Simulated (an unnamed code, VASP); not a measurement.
# ScAs5: VASP beside the unnamed code

File INCAR:

```
SYSTEM = ScAs5
ALGO = Normal
EDIFF = 1E-6
ENCUT = 520
GGA = PE
ISIF = 2
ISMEAR = 0
LASPH = .True.
LCHARG = .False.
LREAL = .False.
LWAVE = .False.
NBANDS = 27
NELM = 60
PREC = Accurate
SIGMA = 0.1
```

File KPOINTS:

```
k-points
0
Gamma
  6 6 4
  0 0 0
```

File POSCAR:

```
ScAs5
1.0
    5.7464482000      0.0000000000      0.0000000000
   -2.8732241000      4.9765701200      0.0000000000
    0.0000000000      0.0000000000      4.6703653800
Sc As
1 5
Direct
    0.0000000000      0.0000000000      0.0000000000
    0.0000000000      0.5000000000      0.5000000000
    0.3333333300      0.6666666700      0.0000000000
    0.6666666700      0.3333333300      0.0000000000
    0.5000000000      0.0000000000      0.5000000000
    0.5000000000      0.5000000000      0.5000000000
```

Input for the unnamed code:

```yaml
crystal:
  lattice:
    - [5.7464482, 0.0, 0.0]
    - [-2.8732241, 4.97657012, 0.0]
    - [0.0, 0.0, 4.67036538]
  atoms:
    - { symbol: Sc, position: [0.0, 0.0, 0.0] }
    - { symbol: As, position: [0.0, 0.5, 0.5] }
    - { symbol: As, position: [0.33333333, 0.66666667, 0.0] }
    - { symbol: As, position: [0.66666667, 0.33333333, 0.0] }
    - { symbol: As, position: [0.5, 0.0, 0.5] }
    - { symbol: As, position: [0.5, 0.5, 0.5] }
basis:
  ecutwfc: 420
kpoints:
  mp_grid: { grid: [6, 6, 4] }
hamiltonian:
  xc: pbe
scf:
  occupations: { method: gaussian, width: 0.1 }
  lower_state_search: "off"
output:
  forces: true
  stress: true
  eigenvalues: true
```

Change from the starting cell: species swapped into the TbCu5 type (P6/mmm, No. 191).

Alike in both runs: task single point; functional PBE; k mesh 6 × 6 × 4; occupations gaussian, width 0.1 eV; no spin polarisation.

|  | VASP | unnamed code |
| --- | --- | --- |
| version | VASP 6.6.1 | unnamed code |
| potentials or method | VASP PAW PBE potentials, release 64 (Sc_sv, As) | scalar-relativistic, plane waves, PAW |
| plane-wave cutoff (eV) | 520 | 420 |
| valence electrons in the cell | 36 | 86 |

```tsv
	VASP	unnamed code	unnamed code less VASP
gap on the k mesh at the Fermi level (eV)	none	none	-
pressure (GPa)	-3.5	-3.6	-0.09
traceless stress, the component that is largest in VASP (GPa)	2.07	2.07	+0.004
```

A gap of «none» marks a metal or a gap that the smearing closes. The functional is the same, so the differences come from potentials, cutoffs and numerics. VASP's potentials hold 36 valence electrons a cell and the unnamed code's 86, so a difference there can come from the potentials and not from the codes.

Run times:

|  | VASP | unnamed code |
| --- | --- | --- |
| wall time | not given | 8.6 s |
| run on | 1 core | 1 thread |
| processor | Intel Xeon Platinum 8259CL (Skylake/Cascade Lake) | Arm Neoverse V1 |
| launch command | `mpirun -np 1 vasp_std > vasp.out` | `dft run input.yaml --threads 1 --pin off --max-ram 2560MiB --backend cpu --events-out ev --progress --plain --runs-dir out` |

Each run was timed once on a shared host, so it is rough. A time includes anything else that the run computed. The unnamed code was a development build.
